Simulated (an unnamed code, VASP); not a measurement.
One calculation of SnO, two programs

Contents of INCAR:

```
PREC = Accurate
ENCUT = 520
EDIFF = 1E-7
ISMEAR = 0
SIGMA = 0.01
LREAL = F
LASPH = T
NELM = 100
ALGO = Normal
ISIF = 2
LWAVE = F
LCHARG = F
GGA = CA
NBANDS = 28
```

Contents of KPOINTS:

```
Automatic mesh
0
Gamma
  6 4 6
```

The input POSCAR:

```
SnO
1.0
    3.2981295209      0.0000000000      0.0000000000
    0.0000000000      5.5779141633      0.0000000000
    0.0000000000      0.0000000000      4.1503973596
Sn O
2 2
Direct
    0.0000000000      0.2319090000      0.5131440000
    0.5000000000      0.7680910000      0.0131440000
    0.0000000000      0.8912500000      0.7368570000
    0.5000000000      0.1087500000      0.2368570000
```

Input for the unnamed code:

```yaml
crystal:
  lattice:
    - [3.298129520947041, 0.0, 0.0]
    - [0.0, 5.577914163264642, 0.0]
    - [0.0, 0.0, 4.150397359632185]
  atoms:
    - { symbol: Sn, position: [0.0, 0.231909, 0.513144] }
    - { symbol: Sn, position: [0.5, 0.768091, 0.013144] }
    - { symbol: O, position: [0.0, 0.89125, 0.736857] }
    - { symbol: O, position: [0.5, 0.10875, 0.236857] }
basis:
  ecutwfc: 500.0
kpoints:
  mp_grid:
    grid: [6, 4, 6]
hamiltonian:
  xc: lda
scf:
  occupations:
    method: fixed
output:
  stress: true
```

Alike in both runs: task single point; functional LDA; k mesh 6 × 4 × 6; no spin polarisation.

|  | VASP | unnamed code |
| --- | --- | --- |
| version | VASP 6.6.1 | unnamed code |
| potentials or method | VASP PAW LDA potentials, release 64 (Sn_d, O), cutoff 520 eV | plane waves, PAW |
| occupations | gaussian, width 0.01 eV | fixed |
| valence electrons in the cell | 40 | 40 |

```csv
,VASP,unnamed code,unnamed code less VASP
pressure (GPa),-1.3,-1.7,-0.35
"traceless stress, the component that is largest in VASP (GPa)",0.57,0.52,-0.048
```

LDA's correlation is that of Perdew and Zunger in VASP and of Perdew and Wang (1992) in the unnamed code.

Cost of the runs:

- unnamed code: 11 s of wall time on 1 thread of an Arm Neoverse V1.

Each run was timed once on a host shared with other jobs, which can slow it. A run may also have computed things that aren't shown. The unnamed code was a development build.
